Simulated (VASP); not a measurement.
Set up this calculation in VASP 6.6.1, as the native input.

```
Task                   : relaxation of the atoms
Functional             : PBE
Potentials or basis    : VASP PAW PBE potentials, release 64 (Hg, Te)
Cutoff                 : 520 eV
k mesh                 : 7 × 7 × 7
Occupations            : fermi-dirac, width 0.05 eV
Spin                   : no spin polarisation
Dipole correction      : no
Further INCAR settings : ALGO = Normal; EDIFF = 1e-06; IBRION = 2; EDIFFG = -0.005; NSW = 80
```

The structure of HgTe lies in POSCAR:

```
HgTe
1.0
    4.4971991300      0.0000000000      0.0000000000
    2.2485995650      3.8946886925      0.0000000000
    2.2485995650      1.2982295642      3.6719477134
Hg Te
1 1
Direct
    0.9743270000      0.0331900000      0.9904800000
    0.4866100000      0.5010790000      0.5095520000
```

This cell differs from its parent crystal: atoms moved at random.

These files were run (other wordings do the same):

INCAR

```
SYSTEM = HgTe
PREC = Accurate
ENCUT = 520
EDIFF = 1E-6
ISMEAR = -1
SIGMA = 0.05
LREAL = .False.
LASPH = .True.
NELM = 80
ALGO = Normal
ISIF = 2
LWAVE = .False.
LCHARG = .False.
GGA = PE
IBRION = 2
NSW = 80
EDIFFG = -0.005
```

KPOINTS

```
Automatic mesh
0
Gamma
  7 7 7
  0 0 0
```

Potentials or basis: VASP PAW PBE potentials, release 64 (Hg, Te).

Run with:

```console
$ cat potpaw_PBE.64/Hg/POTCAR potpaw_PBE.64/Te/POTCAR > POTCAR
$ mpirun -np 1 vasp_std > vasp.out
```

It gave:

- Energy gained by relaxing: 2.5 meV/atom
- Ionic steps: 6
- Pressure after relaxing: -3.7 GPa
- Largest force after relaxing: 0.004 eV/Å
- Band gap on the k mesh: zero (band 9 reaches 3.25 eV, above the bottom of band 10 at 1.34 eV)

Caveat: the cell differs from its parent crystal (atoms moved at random); spin-orbit coupling is left out, which moves the levels of the heavy elements.

Wall time 9.2 min on 1 thread of Intel(R) Xeon(R) Platinum 8375C CPU @ 2.90GHz (Ice Lake) (shared host), peak memory 0.32 GiB.
